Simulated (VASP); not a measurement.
# F (P6_3/mmc) in VASP: relaxation of cell and atoms with LDA

Aim: the relaxation of cell and atoms of F with LDA.

Program: VASP 6.6.1. These are calculated values, not measurements. Logs are shortened: lines on timing, memory, paths and dates and some standing lists are left out, and cuts for length are marked.

**1. The cell of the first run**

Symmetry: P6_3/mmc, No. 194, hexagonal system. Conventional cell: a = 2.027 Å, b = 2.027 Å, c = 3.284 Å, α = 90.00°, β = 90.00°, γ = 120.00°. F (site symmetry -6m2) has 12 F at 2.02 to 2.03 Å within 2.7 Å.

**2. Relaxation of cell and atoms, LDA, target pressure 93 GPa, at which the enthalpy is minimised**

INCAR

```
  PREC = Accurate
  ENCUT = 600
  EDIFF = 1E-7
  ISMEAR = -1
  SIGMA = 0.1
  LREAL = F
  LASPH = T
  NELM = 120
  ALGO = Normal
  ISIF = 3
  LWAVE = F
  LCHARG = F
  IBRION = 2
  NSW = 60
  EDIFFG = -0.005
  PSTRESS = 930.0
  GGA_COMPAT = F
  NELMIN = 4
```

KPOINTS

```
Automatic mesh
0
Gamma
  19 19 10
```

POSCAR

```
F
1.0
    2.0272275529      0.0000000000      0.0000000000
   -1.0136137764      1.7556305600      0.0000000000
    0.0000000000      0.0000000000      3.2841086357
F
2
Direct
    0.3333333333      0.6666666667      0.2500000000
    0.6666666667      0.3333333333      0.7500000000
```

Potentials or basis: VASP PAW LDA potentials, release 64 (F).

On the command line:

```sh
$ cat potpaw_LDA.64/F/POTCAR > POTCAR
$ mpirun -np 1 vasp_std > vasp.out
```

OUTCAR:

```text
PREC = Accurate
   ENCUT = 600
   EDIFF = 1E-7
   ISMEAR = -1
   LREAL = F
   LASPH = T
   NELM = 120
   ISIF = 3
   IBRION = 2
   NSW = 60
   EDIFFG = -0.005
   PSTRESS = 930.0
   NELMIN = 4

 ion  position               nearest neighbor table
   1  0.333  0.667  0.250-
   2  0.667  0.333  0.750-

  LATTYP: Found a hexagonal cell.
 ALAT       =     2.0272275529
 C/A-ratio  =     1.6200000000

  Lattice vectors:

 A1 = (   2.0272275529,   0.0000000000,   0.0000000000)
 A2 = (  -1.0136137764,   1.7556305600,   0.0000000000)
 A3 = (   0.0000000000,   0.0000000000,   3.2841086357)

Analysis of symmetry for initial positions (statically):
=====================================================================
 Subroutine PRICEL returns:
 Original cell was already a primitive cell.

 Routine SETGRP: Setting up the symmetry group for a
 hexagonal supercell.

 Subroutine GETGRP returns: Found 24 space group operations
 (whereof 12 operations were pure point group operations)
 out of a pool of 24 trial point group operations.

The static configuration has the point symmetry D_3d.
 The point group associated with its full space group is D_6h.

Analysis of symmetry for dynamics (positions and initial velocities):
=====================================================================
 Subroutine PRICEL returns:
 Original cell was already a primitive cell.

 Routine SETGRP: Setting up the symmetry group for a
 hexagonal supercell.

 Subroutine GETGRP returns: Found 24 space group operations
 (whereof 12 operations were pure point group operations)
 out of a pool of 24 trial point group operations.

The dynamic configuration has the point symmetry D_3d.
 The point group associated with its full space group is D_6h.

 Subroutine INISYM returns: Found 24 space group operations
 (whereof 12 operations are pure point group operations),
 and found     1 'primitive' translations

----------------------------------------------------------------------------------------

                                     Primitive cell

  volume of cell :      11.6883

  direct lattice vectors                    reciprocal lattice vectors
     2.027227553  0.000000000  0.000000000     0.493284535  0.284797959  0.000000000
    -1.013613776  1.755630560  0.000000000     0.000000000  0.569595918  0.000000000
     0.000000000  0.000000000  3.284108636     0.000000000  0.000000000  0.304496626

  length of vectors
     2.027227553  2.027227553  3.284108636     0.569595918  0.569595918  0.304496626

  position of ions in fractional coordinates (direct lattice)
     0.333333333  0.666666667  0.250000000
     0.666666667  0.333333333  0.750000000

  ion indices of the primitive-cell ions
   primitive index   ion index
                 1           1
                 2           2

----------------------------------------------------------------------------------------

 KPOINTS: Automatic mesh

Automatic generation of k-mesh.
 Grid dimensions read from file:
 generate k-points for:   19   19   10

 Generating k-lattice:

  Cartesian coordinates                     Fractional coordinates (reciprocal lattice)
     0.025962344  0.014989366  0.000000000     0.052631579 -0.000000000  0.000000000
     0.000000000  0.029978733  0.000000000     0.000000000  0.052631579  0.000000000
     0.000000000  0.000000000  0.030449663     0.000000000  0.000000000  0.100000000

  Length of vectors
     0.029978733  0.029978733  0.030449663

  Shift w.r.t. Gamma in fractional coordinates (k-lattice)
     0.000000000  0.000000000  0.000000000

 Subroutine IBZKPT returns following result:
 ===========================================

 Found    240 irreducible k-points:

 Following reciprocal coordinates:
            Coordinates               Weight
  0.000000  0.000000  0.000000      1.000000
  0.052632  0.000000  0.000000      6.000000
  0.105263  0.000000  0.000000      6.000000
  0.157895  0.000000  0.000000      6.000000
  0.210526  0.000000  0.000000      6.000000
  0.263158  0.000000  0.000000      6.000000
[... 16 lines left out ...]
  0.263158  0.105263  0.000000     12.000000
  0.315789  0.105263  0.000000     12.000000
 [... further k-points ...]
   k-points           NKPTS =    240   k-points in BZ     NKDIM =    240   number of bands    NBANDS=     11
   number of dos      NEDOS =    301   number of ions     NIONS =      2
   total plane-waves  NPLWV =   7168
   dimension x,y,z NGX =    16 NGY =   16 NGZ =   28
   dimension x,y,z NGXF=    32 NGYF=   32 NGZF=   56
   ions per type =               2
   NGX,Y,Z   is equivalent  to a cutoff of  13.12, 13.12, 14.17 a.u.
   NGXF,Y,Z  is equivalent  to a cutoff of  26.24, 26.24, 28.35 a.u.
 SYSTEM =  unknown system
   PREC   = accura    normal or accurate (medium, high low for compatibility)
   ISTART =      0    job   : 0-new  1-cont  2-samecut
   ICHARG =      2    charge: 1-file 2-atom 10-const
   ISPIN  =      1    spin polarized calculation?
   LNONCOLLINEAR =      F non collinear calculations
   LSORBIT =      F    spin-orbit coupling
   LASPH  =      T    aspherical Exc in radial PAW
   ENCUT  =  600.0 eV  44.10 Ry    6.64 a.u.   4.05  4.05  6.56*2*pi/ulx,y,z
   NELM   =    120;   NELMIN=  4; NELMDL= -5     # of ELM steps
   EDIFF  = 0.1E-06   stopping-criterion for ELM
   LREAL  =      F    real-space projection
   EDIFFG = -.5E-02   stopping-criterion for IOM
   NSW    =     60    number of steps for IOM
   IBRION =      2    ionic relax: 0-MD 1-quasi-New 2-CG
   NFREE  =      1    steps in history (QN), initial steepest desc. (CG)
   ISIF   =      3    stress and relaxation
   ISYM   =      2    0-nonsym 1-usesym 2-fastsym
   POTIM  = 0.5000    time-step for ionic-motion
   TEBEG  =    0.0;   TEEND  =   0.0 temperature during run
   PSTRESS=  930.0 pullay stress
   NELECT =      14.0000    total number of electrons
   NUPDOWN=      -1.0000    fix difference up-down
   EMIN   =  10.00;   EMAX   =-10.00  energy-range for DOS
   EFERMI =   0.00;   METHOD = LEGACY
   ISMEAR =    -1;   SIGMA  =   0.10  broadening in eV -4-tet -1-fermi 0-gaus
   EFERMI_NEDOS =   21; number of points for ismear=-14 and -15
   IALGO  =     38    algorithm
   IMIX   =      4    mixing-type and parameters
     AMIX     =   0.40;   BMIX     =  1.00
     AMIX_MAG =   1.60;   BMIX_MAG =  1.00
  volume/ion in A,a.u.               =       5.84        39.44
  Fermi-wavevector in a.u.,A,eV,Ry     =   1.738600  3.285479 41.126760  3.022732
  Thomas-Fermi vector in A             =   2.811602
   LORBIT       =      0    0 simple, 1 ext, 2 COOP (PROOUT), +10 PAW based schemes
   GGA     = CA    functional components
   LHFCALC =     F    Hartree Fock is set to
   AEXX    =    0.0000 exact exchange contribution
   IVDW    =     0    specifies the selected vdW correction
   LEPSILON=     F    determine dielectric tensor
   LRPA    =     F    only Hartree local field effects (RPA)
 conjugate gradient relaxation of ions
 non-spin polarized calculation
  energy-cutoff  :      600.00
  volume of cell :       11.69
 maximum number of plane-waves:       402
   NGX =  9   NGY =  9   NGZ = 13

--------------------------------------- Ionic step        1  -------------------------------------------

 number of electron      14.0000006 magnetization

 Free energy of the ion-electron system (eV)
  ---------------------------------------------------
  ext. energy  EPLUGINS =         0.00000000
  ---------------------------------------------------
  free energy    TOTEN  =        -1.49903332 eV

  energy without entropy =       -1.40415476  energy(sigma->0) =       -1.45159404

------------------------ aborting loop because EDIFF is reached ----------------------------------------

  FORCE on cell =-STRESS in cart. coord.  units (eV):
  Direction    XX          YY          ZZ          XY          YZ          ZX
  --------------------------------------------------------------------------------------
  -------------------------------------------------------------------------------------
  Total        6.9890883      6.9890883      6.8069863      0.0000000     -0.0000000      0.0000000
  in kB      958.0274730    958.0274730    933.0658906      0.0000000     -0.0000000      0.0000000
  external PRESSURE =      19.7069455 kB  Pullay stress =     930.0000000 kB
[... 97 lines left out ...]
  energy  without entropy=       -1.4453422734  energy(sigma->0) =       -1.49321119

  enthalpy is  TOTEN    =         5.2849963694 eV   P V=        6.8260764750

[... ionic steps 4 to 15 ...]

--------------------------------------- Ionic step       16  -------------------------------------------

 number of electron      14.0000006 magnetization

------------------------ aborting loop because EDIFF is reached ----------------------------------------
[... 71 lines left out ...]
--------------------------------------- Ionic step       18  -------------------------------------------

 number of electron      14.0000003 magnetization

 Free energy of the ion-electron system (eV)
  ---------------------------------------------------
  ext. energy  EPLUGINS =         0.00000000
  ---------------------------------------------------
  free energy    TOTEN  =        -1.79929937 eV

  energy without entropy =       -1.73251117  energy(sigma->0) =       -1.76590527

 E-fermi :   3.0741     XC(G=0): -14.2072

 val. band max:        3.0716868038   @ k =   0.3158   0.1053   0.1000
 cond. band min:       3.0787611456   @ k =   0.3684   0.0526   0.5000
 fundamental gap:      0.0070743417
 Fermi energy:         3.0741269208

 k-point     1 :       0.0000    0.0000    0.0000
  band No.  band energies     occupation
      1     -24.0019      2.00000
      2     -16.2474      2.00000
      3      -5.4150      2.00000
      4       1.1605      2.00000
      5       1.1605      2.00000
      6       3.3224      0.15421
      7       3.3224      0.15421
      8       4.7184      0.00000
      9      21.9979      0.00000
     10      24.1637      0.00000
     11      35.5149      0.00000
[... 309 lines left out ...]
 k-point    24 :       0.3158    0.1053    0.0000
  band No.  band energies     occupation
      1     -20.9048      2.00000
      2     -16.8768      2.00000
      3      -3.3761      2.00000
      4      -2.5543      2.00000
      5      -1.1920      2.00000
      6       0.3943      2.00000
      7       2.1364      1.99983
      8       3.1605      0.59319
      9      23.9560      0.00000
     10      28.9593      0.00000
     11      30.0648      0.00000

 [... further k-points ...]

------------------------ aborting loop because EDIFF is reached ----------------------------------------

  FORCE on cell =-STRESS in cart. coord.  units (eV):
  Direction    XX          YY          ZZ          XY          YZ          ZX
  --------------------------------------------------------------------------------------
  -------------------------------------------------------------------------------------
  Total        6.8994209      6.8994208      6.9059330      0.0000000     -0.0000000      0.0000000
  in kB      929.8316450    929.8316438    930.7092834      0.0000005     -0.0000000      0.0000000
  external PRESSURE =       0.1241907 kB  Pullay stress =     930.0000000 kB
[... 21 lines left out ...]
  energy  without entropy=       -1.7325111711  energy(sigma->0) =       -1.76590527

  enthalpy is  TOTEN    =         5.1013706866 eV   P V=        6.9006700600

 reached required accuracy - stopping structural energy minimisation
```

It took 4.7 min on 1 thread of Intel Xeon (Emerald Rapids), shared host; peak memory 0.15 GiB.

Results:

```yaml
Free_energy: -1.7993 eV
Relaxed_volume: 5.94 Å³/atom
Relaxed_cell: a = 2.204 Å, b = 2.204 Å, c = 2.827 Å, α = 90.00°, β = 90.00°, γ = 120.00°
Space_group_after_relaxing_to_0.1_Å: P6_3/mmc (No. 194)
Energy_change_on_relaxing_the_run_minimises_the_enthalpy: -150.1 meV/atom
Ionic_steps: 18
Pressure_after_relaxing: 93.0 GPa
Band_gap_on_the_k_mesh: zero (bands 7 and 8 overlap by 2.34 eV)
```

Stress tensor (GPa, compression positive):
```
92.98  0.00  0.00
 0.00 92.98  0.00
 0.00  0.00 93.07
```

Step by step:
```
step  energy change (eV)  largest force (eV/Å)  pressure (GPa)  volume (Å³)
   1              0.0000                0.0000           94.97        11.69
   2             -0.0711                0.0000           90.03        11.81
   3             -0.0420                0.0000           92.06        11.76
   4             -0.0539                0.0000           91.34        11.78
   5             -0.0934                0.0000           89.36        11.83
   6             -0.1858                0.0000           85.97        11.92
   7             -0.3584                0.0000           83.13        12.05
   8             -0.3078                0.0000           94.97        12.10
   9             -0.4123                0.0000           84.19        12.09
  10             -0.4159                0.0000           84.50        12.10
  11             -0.4152                0.0000           84.75        12.10
  12             -0.4130                0.0000           85.33        12.09
  13             -0.4121                0.0000           85.53        12.09
  14             -0.4062                0.0000           85.92        12.08
  15             -0.3882                0.0000           87.14        12.04
  16             -0.3515                0.0000           89.60        11.98
  17             -0.2753                0.0000           94.68        11.85
  18             -0.3003                0.0000           93.01        11.89
```

Final structure:
```
CELL_PARAMETERS angstrom
2.20362 0.00000 0.00000
-1.10181 1.90839 0.00000
0.00000 0.00000 2.82694
ATOMIC_POSITIONS crystal
F 0.33333 0.66667 0.25000
F 0.66667 0.33333 0.75000
```

Levels at points of the mesh, in eV from the Fermi level:
| k point | band 3 | band 4 | band 5 | band 6 | band 7 | band 8 | band 9 | band 10 | band 11 |
| --- | --- | --- | --- | --- | --- | --- | --- | --- | --- |
| (0.00, 0.00, 0.00) | -8.49 | -1.91 | -1.91 | 0.25 | 0.25 | 1.64 | 18.92 | 21.09 | 32.44 |
| (0.00, 0.00, 0.50) | -2.80 | -2.80 | -0.83 | -0.83 | -0.83 | -0.83 | 21.88 | 21.88 | 34.74 |

Caveat: the cell is relaxed towards a set pressure, so the run minimises the enthalpy, not the energy.
